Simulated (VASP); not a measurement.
# SnTe in VASP: further runs

The runs below take SnTe through single point, with PBE.

Everything below comes from runs of VASP 6.6.1. Logs are shortened: lines on timing, memory, paths and dates and some standing lists are left out, and cuts for length are marked.

## Step 1: The cell of the first run

It takes space group P6_3/mmc (No. 194, hexagonal). The conventional cell has a = 4.457 Å, b = 4.457 Å, c = 5.344 Å, α = 90.00°, β = 90.00°, γ = 120.00°. Within 3.4 Å of Sn (site symmetry -6m2) lie 5 Te at 2.57 to 2.67 Å. Te (site symmetry -6m2) has 5 Sn at 2.57 to 2.67 Å within 3.4 Å.

## Step 2: Single point, PBE (22.99 Å³/atom)

INCAR

```
ALGO     = Normal         # electronic algorithm
EDIFF    = 1E-6           # SCF threshold, eV
ENCUT    = 500            # plane-wave cutoff, eV
GGA      = PE             # functional
GGA_COMPAT= F            
ISIF     = 2              # what is computed and relaxed
ISMEAR   = -1             # smearing method
LASPH    = T              # aspherical terms in the spheres
LCHARG   = F              # write CHGCAR
LREAL    = F              # projectors in reciprocal space
LWAVE    = F              # write WAVECAR
NBANDS   = 28             # bands
NELM     = 120            # most SCF steps
PREC     = Accurate       # precision mode
SIGMA    = 0.05           # smearing width, eV
```

KPOINTS

```
k-points
0
Gamma
  9 9 5
```

POSCAR

```
SnTe
1.0
    4.4570484574      0.0000000000      0.0000000000
   -2.2285242287      3.8599171900      0.0000000000
    0.0000000000      0.0000000000      5.3443244474
Sn Te
2 2
Direct
    0.3333333333      0.6666666667     -0.0620037483
    0.6666666667      0.3333333333      0.4379962517
    0.3333333333      0.6666666667      0.4380037483
    0.6666666667      0.3333333333      0.9380037483
```

Potentials or basis: VASP PAW PBE potentials, release 64 (Sn_d, Te).

Command:

```console
cat potpaw_PBE.64/Sn_d/POTCAR potpaw_PBE.64/Te/POTCAR > POTCAR
mpirun -np 1 vasp_std > vasp.out
```

OUTCAR:

```text
EDIFF = 1E-6
   ENCUT = 500
   GGA = PE
   ISIF = 2
   ISMEAR = -1
   LASPH = T
   LREAL = F
   NELM = 120
   PREC = Accurate

 ion  position               nearest neighbor table
   1  0.333  0.667  0.938-   4 2.57   4 2.57   4 2.57   3 2.67   3 2.67   2 3.71   2 3.71   2 3.71
                             2 3.71   2 3.71   2 3.71
   2  0.667  0.333  0.438-   3 2.57   3 2.57   3 2.57   4 2.67   4 2.67   1 3.71   1 3.71   1 3.71
                             1 3.71   1 3.71   1 3.71
   3  0.333  0.667  0.438-   2 2.57   2 2.57   2 2.57   1 2.67   1 2.67
   4  0.667  0.333  0.938-   1 2.57   1 2.57   1 2.57   2 2.67   2 2.67

  LATTYP: Found a hexagonal cell.
 ALAT       =     4.4570484574
 C/A-ratio  =     1.1990725473

  Lattice vectors:

 A1 = (   4.4570484574,   0.0000000000,   0.0000000000)
 A2 = (  -2.2285242287,   3.8599171900,   0.0000000000)
 A3 = (   0.0000000000,   0.0000000000,   5.3443244474)

Analysis of symmetry for initial positions (statically):
=====================================================================
 Subroutine PRICEL returns:
 Original cell was already a primitive cell.

 Routine SETGRP: Setting up the symmetry group for a
 hexagonal supercell.

 Subroutine GETGRP returns: Found 12 space group operations
 (whereof  6 operations were pure point group operations)
 out of a pool of 24 trial point group operations.

The static configuration has the point symmetry C_3v.
 The point group associated with its full space group is C_6v.

Analysis of symmetry for dynamics (positions and initial velocities):
=====================================================================
 Subroutine PRICEL returns:
 Original cell was already a primitive cell.

 Routine SETGRP: Setting up the symmetry group for a
 hexagonal supercell.

 Subroutine GETGRP returns: Found 12 space group operations
 (whereof  6 operations were pure point group operations)
 out of a pool of 24 trial point group operations.

The dynamic configuration has the point symmetry C_3v.
 The point group associated with its full space group is C_6v.

 Subroutine INISYM returns: Found 12 space group operations
 (whereof  6 operations are pure point group operations),
 and found     1 'primitive' translations

----------------------------------------------------------------------------------------

                                     Primitive cell
[... 93 lines left out ...]
   ENCUT  =  500.0 eV  36.75 Ry    6.06 a.u.   8.13  8.13  9.74*2*pi/ulx,y,z
   NELM   =    120;   NELMIN=  2; NELMDL= -5     # of ELM steps
   EDIFF  = 0.1E-05   stopping-criterion for ELM
   LREAL  =      F    real-space projection
   EDIFFG = 0.1E-04   stopping-criterion for IOM
   NSW    =      0    number of steps for IOM
   IBRION =     -1    ionic relax: 0-MD 1-quasi-New 2-CG
   NFREE  =      0    steps in history (QN), initial steepest desc. (CG)
   ISIF   =      2    stress and relaxation
   ISYM   =      2    0-nonsym 1-usesym 2-fastsym
   POTIM  = 0.5000    time-step for ionic-motion
   TEBEG  =    0.0;   TEEND  =   0.0 temperature during run
   PSTRESS=    0.0 pullay stress
   NELECT =      40.0000    total number of electrons
   NUPDOWN=      -1.0000    fix difference up-down
   EMIN   =  10.00;   EMAX   =-10.00  energy-range for DOS
   EFERMI =   0.00;   METHOD = LEGACY
   ISMEAR =    -1;   SIGMA  =   0.05  broadening in eV -4-tet -1-fermi 0-gaus
   EFERMI_NEDOS =   21; number of points for ismear=-14 and -15
   IALGO  =     38    algorithm
   IMIX   =      4    mixing-type and parameters
     AMIX     =   0.40;   BMIX     =  1.00
     AMIX_MAG =   1.60;   BMIX_MAG =  1.00
  volume/ion in A,a.u.               =      22.99       155.12
  Fermi-wavevector in a.u.,A,eV,Ry     =   1.240477  2.344162 20.936422  1.538784
  Thomas-Fermi vector in A             =   2.374916
   LORBIT       =      0    0 simple, 1 ext, 2 COOP (PROOUT), +10 PAW based schemes
   GGA     = PE    functional components
   LHFCALC =     F    Hartree Fock is set to
   AEXX    =    0.0000 exact exchange contribution
   IVDW    =     0    specifies the selected vdW correction
   LEPSILON=     F    determine dielectric tensor
   LRPA    =     F    only Hartree local field effects (RPA)
 non-spin polarized calculation
  energy-cutoff  :      500.00
  volume of cell :       91.94
 maximum number of plane-waves:      2347
 NGX is ok and might be reduce to    36

 number of electron      40.0000020 magnetization

 Free energy of the ion-electron system (eV)
  ---------------------------------------------------
  ext. energy  EPLUGINS =         0.00000000
  ---------------------------------------------------
  free energy    TOTEN  =        -6.87350980 eV

  energy without entropy =       -6.85582751  energy(sigma->0) =       -6.86466866

 E-fermi :  11.7139     XC(G=0): -10.7498

 val. band max:       11.6988006276   @ k =   0.2222   0.0000   0.4000
 cond. band min:      11.7881078148   @ k =   0.1111   0.1111   0.2000
 fundamental gap:      0.0893071872
 Fermi energy:        11.7139191940

 k-point     1 :       0.0000    0.0000    0.0000
  band No.  band energies     occupation
      1     -11.3369      2.00000
      2     -11.1676      2.00000
      3     -11.1676      2.00000
      4     -11.1650      2.00000
      5     -11.1650      2.00000
      6     -11.1512      2.00000
[... 733 lines left out ...]
     27      16.9267      0.00000
     28      18.6576      0.00000

 [... further k-points ...]

------------------------ aborting loop because EDIFF is reached ----------------------------------------

  FORCE on cell =-STRESS in cart. coord.  units (eV):
  Direction    XX          YY          ZZ          XY          YZ          ZX
  --------------------------------------------------------------------------------------
  -------------------------------------------------------------------------------------
  Total       31.7807709     31.7807709     31.8359975      0.0000000      0.0000000      0.0000000
  in kB      553.8049729    553.8049729    554.7673403      0.0000000      0.0000000      0.0000000
  external PRESSURE =     554.1257620 kB  Pullay stress =       0.0000000 kB

 VOLUME and BASIS-vectors are now :
 -----------------------------------------------------------------------------
  energy-cutoff  :      500.00
  volume of cell :       91.94
      direct lattice vectors                 reciprocal lattice vectors
     4.457048457  0.000000000  0.000000000     0.224363726  0.129536458  0.000000000
    -2.228524229  3.859917190  0.000000000     0.000000000  0.259072915  0.000000000
     0.000000000  0.000000000  5.344324447     0.000000000  0.000000000  0.187114388

 POSITION                                       TOTAL-FORCE (eV/Angst)
 -----------------------------------------------------------------------------------
     -0.00000      2.57328      5.01296        -0.000000      0.000000      0.000337
      2.22852      1.28664      2.34079        -0.000000      0.000000      0.000337
     -0.00000      2.57328      2.34083        -0.000000      0.000000     -0.000337
      2.22852      1.28664      5.01300         0.000000     -0.000000     -0.000337
 -----------------------------------------------------------------------------------
    total drift:                               -0.000000      0.000000     -0.000233

  FREE ENERGIE OF THE ION-ELECTRON SYSTEM (eV)
  ---------------------------------------------------
  free  energy   TOTEN  =        -6.8735098007 eV

  energy  without entropy=       -6.8558275136  energy(sigma->0) =       -6.86466866
```

stdout:

```text
POSCAR found type information on POSCAR SnTe
 POSCAR found :  2 types and       4 ions
 scaLAPACK will be used
 LDA part: xc-table for (Slater+PW92), standard interpolation
 POSCAR, INCAR and KPOINTS ok, starting setup
 FFT: planning ... GRIDC
 FFT: planning ... GRID_SOFT
 FFT: planning ... GRID
 WAVECAR not read
 entering main loop
```

Wall time 2.2 min (1 thread of Intel Xeon 8259CL, shared host); peak memory 0.26 GiB.

Results:

```yaml
Free_energy: -6.8735 eV
Pressure: 55.4 GPa
Band_gap_on_the_k_mesh: zero (bands 20 and 21 overlap by 1.50 eV)
```

Stress tensor (GPa, compression positive):
```
55.38  0.00  0.00
 0.00 55.38  0.00
 0.00  0.00 55.48
```

Caveat: the cell stands under pressure; spin-orbit coupling is left out, which moves the levels of the heavy elements.

## Step 3: Single point, PBE (33.43 Å³/atom)

This run uses another cell than the first one, of 33.43 Å³/atom.

INCAR

```
ALGO = Normal
EDIFF = 1E-6
ENCUT = 500
GGA = PE
GGA_COMPAT = False
ISIF = 2
ISMEAR = -1
LASPH = True
LCHARG = False
LREAL = False
LWAVE = False
NBANDS = 28
NELM = 120
PREC = Accurate
SIGMA = 0.05
```

KPOINTS is that of step 2.

POSCAR

```
SnTe
1.0
    5.0526501922      0.0000000000      0.0000000000
   -2.5263250961      4.3757234229      0.0000000000
    0.0000000000      0.0000000000      6.0488993881
Sn Te
2 2
Direct
    0.3333333333      0.6666666667     -0.0618727696
    0.6666666667      0.3333333333      0.4381272304
    0.3333333333      0.6666666667      0.4378727696
    0.6666666667      0.3333333333      0.9378727696
```

Potentials or basis: VASP PAW PBE potentials, release 64 (Sn_d, Te).

Command:

```console
cat potpaw_PBE.64/Sn_d/POTCAR potpaw_PBE.64/Te/POTCAR > POTCAR
mpirun -np 1 vasp_std > vasp.out
```

OUTCAR:

```text
EDIFF = 1E-6
   ENCUT = 500
   GGA = PE
   ISIF = 2
   ISMEAR = -1
   LASPH = True
   LREAL = False
   NELM = 120
   PREC = Accurate

 ion  position               nearest neighbor table
   1  0.333  0.667  0.938-   4 2.92   4 2.92   4 2.92   3 3.02   3 3.03
   2  0.667  0.333  0.438-   3 2.92   3 2.92   3 2.92   4 3.02   4 3.03
   3  0.333  0.667  0.438-   2 2.92   2 2.92   2 2.92   1 3.02   1 3.03
   4  0.667  0.333  0.938-   1 2.92   1 2.92   1 2.92   2 3.02   2 3.03

[... 946 lines left out ...]
  Direction    XX          YY          ZZ          XY          YZ          ZX
  --------------------------------------------------------------------------------------
  -------------------------------------------------------------------------------------
  Total        8.2877895      8.2877895      8.3859554      0.0000000      0.0000000      0.0000000
  in kB       99.2896180     99.2896180    100.4656670      0.0000000      0.0000000      0.0000000
  external PRESSURE =      99.6816343 kB  Pullay stress =       0.0000000 kB

 VOLUME and BASIS-vectors are now :
 -----------------------------------------------------------------------------
  energy-cutoff  :      500.00
  volume of cell :      133.74
      direct lattice vectors                 reciprocal lattice vectors
     5.052650192  0.000000000  0.000000000     0.197915938  0.114266820  0.000000000
    -2.526325096  4.375723423  0.000000000     0.000000000  0.228533640  0.000000000
     0.000000000  0.000000000  6.048899388     0.000000000  0.000000000  0.165319331

 POSITION                                       TOTAL-FORCE (eV/Angst)
 -----------------------------------------------------------------------------------
     -0.00000      2.91715      5.67464        -0.000000      0.000000     -0.002478
      2.52633      1.45857      2.65019        -0.000000     -0.000000     -0.002478
     -0.00000      2.91715      2.64865         0.000000     -0.000000      0.002478
      2.52633      1.45857      5.67310        -0.000000      0.000000      0.002478
 -----------------------------------------------------------------------------------
    total drift:                               -0.000000      0.000000     -0.000275

  FREE ENERGIE OF THE ION-ELECTRON SYSTEM (eV)
  ---------------------------------------------------
  free  energy   TOTEN  =       -13.8279728027 eV

  energy  without entropy=      -13.8215006836  energy(sigma->0) =      -13.82473674
```

stdout:

```text
POSCAR found type information on POSCAR SnTe
 POSCAR found :  2 types and       4 ions
 scaLAPACK will be used
 LDA part: xc-table for (Slater+PW92), standard interpolation
 POSCAR, INCAR and KPOINTS ok, starting setup
 FFT: planning ... GRIDC
 FFT: planning ... GRID_SOFT
 FFT: planning ... GRID
 WAVECAR not read
 entering main loop
```

Run time: 3.8 min. Hardware: 1 thread of Intel Xeon 8259CL, shared host; peak memory 0.32 GiB.

What came out:

```yaml
Free_energy: -13.8280 eV
Pressure: 10.0 GPa
Band_gap_on_the_k_mesh: 0.20 eV (least direct gap 0.76 eV)
```

Forces in eV/Å, atoms in the order of the input:
```
Sn   0.000  0.000 -0.002
Sn   0.000  0.000 -0.002
Te   0.000  0.000  0.002
Te   0.000  0.000  0.002
```

Levels at points of the mesh, in eV from the valence-band top:
| k point | band 18 | band 19 | band 20 | band 21 | band 22 | band 23 |
| --- | --- | --- | --- | --- | --- | --- |
| (0.00, 0.00, 0.00) | -2.48 | -2.48 | -2.41 | 0.24 | 0.24 | 2.39 |

Caveat: the cell stands under pressure; semilocal functionals underestimate gaps, and a narrow one can read as zero; spin-orbit coupling is left out, which moves the levels of the heavy elements.

## Step 4: Single point, PBE (36.78 Å³/atom)

This run uses another cell than the first one, of 36.78 Å³/atom.

INCAR

```
SYSTEM = SnTe
ALGO     = Normal         ! electronic algorithm
EDIFF    = 1E-6           ! SCF threshold, eV
ENCUT    = 500            ! plane-wave cutoff, eV
GGA      = PE             ! functional
GGA_COMPAT= .FALSE.      
ISIF     = 2              ! what is computed and relaxed
ISMEAR   = -1             ! smearing method
LASPH    = .TRUE.         ! aspherical terms in the spheres
LCHARG   = .FALSE.        ! write CHGCAR
LREAL    = .FALSE.        ! projectors in reciprocal space
LWAVE    = .FALSE.        ! write WAVECAR
NBANDS   = 28             ! bands
NELM     = 120            ! most SCF steps
PREC     = Accurate       ! precision mode
SIGMA    = 0.05           ! smearing width, eV
```

KPOINTS

```
k-points
0
G
  9 9 5
  0 0 0
```

POSCAR

```
SnTe
1.0
    5.2190832400      0.0000000000      0.0000000000
   -2.6095416200      4.5198586703      0.0000000000
    0.0000000000      0.0000000000      6.2361860427
Sn Te
2 2
Direct
    0.3333333333      0.6666666667     -0.0614774926
    0.6666666667      0.3333333333      0.4385225074
    0.3333333333      0.6666666667      0.4374774926
    0.6666666667      0.3333333333      0.9374774926
```

Command:

```console
cat potpaw_PBE.64/Sn_d/POTCAR potpaw_PBE.64/Te/POTCAR > POTCAR
mpirun -np 1 vasp_std > vasp.out
```

Wall time 4 min (1 thread of Intel Xeon 8259CL, shared host); peak memory 0.33 GiB.

Results (log left out):

* Free energy: -14.4198 eV
* Pressure: 4.5 GPa
* Largest force: 0.003 eV/Å
* Band gap on the k mesh: 0.48 eV (least direct gap 0.98 eV)

Forces in eV/Å, atoms in the order of the input:
```
Sn   0.000  0.000 -0.003
Sn   0.000  0.000 -0.003
Te   0.000  0.000  0.003
Te   0.000  0.000  0.003
```

Levels at points of the mesh, in eV from the valence-band top:
```
           k point  band 17  band 18  band 19  band 20  band 21  band 22  band 23  band 24
(0.00, 0.00, 0.00)    -3.72    -2.15    -2.15    -2.09     0.53     0.53     2.43     2.43
```

Caveat: the cell stands under pressure; semilocal functionals underestimate gaps, and a narrow one can read as zero; spin-orbit coupling is left out, which moves the levels of the heavy elements. A k mesh can miss the band edges.

## Step 5: Overview

```csv
cell,gap on the mesh (eV),pressure (GPa)
"a = 4.457, b = 4.457, c = 5.344 Å, angles 90.0, 90.0, 120.0°, 4 atoms, atomic positions A",none,55.4
"a = 5.053, b = 5.053, c = 6.049 Å, angles 90.0, 90.0, 120.0°, 4 atoms, atomic positions B",0.20,10.0
"a = 5.219, b = 5.219, c = 6.236 Å, angles 90.0, 90.0, 120.0°, 4 atoms, atomic positions C",0.48,4.5
```

Alike in all rows: task single point; level PBE; potentials or basis VASP PAW PBE potentials, release 64 (Sn_d, Te); no spin polarisation; k mesh 9 × 9 × 5; cutoff (eV) 500; smearing fermi-dirac 0.05 eV.

Caveats: the cell stands under pressure; spin-orbit coupling is left out, which moves the levels of the heavy elements; semilocal functionals underestimate gaps, and a narrow one can read as zero (at least some runs).

Absolute energies hang on the potentials; compare differences alone.

The gap in the log of VASP goes by the Fermi energy; the results here count the filled bands.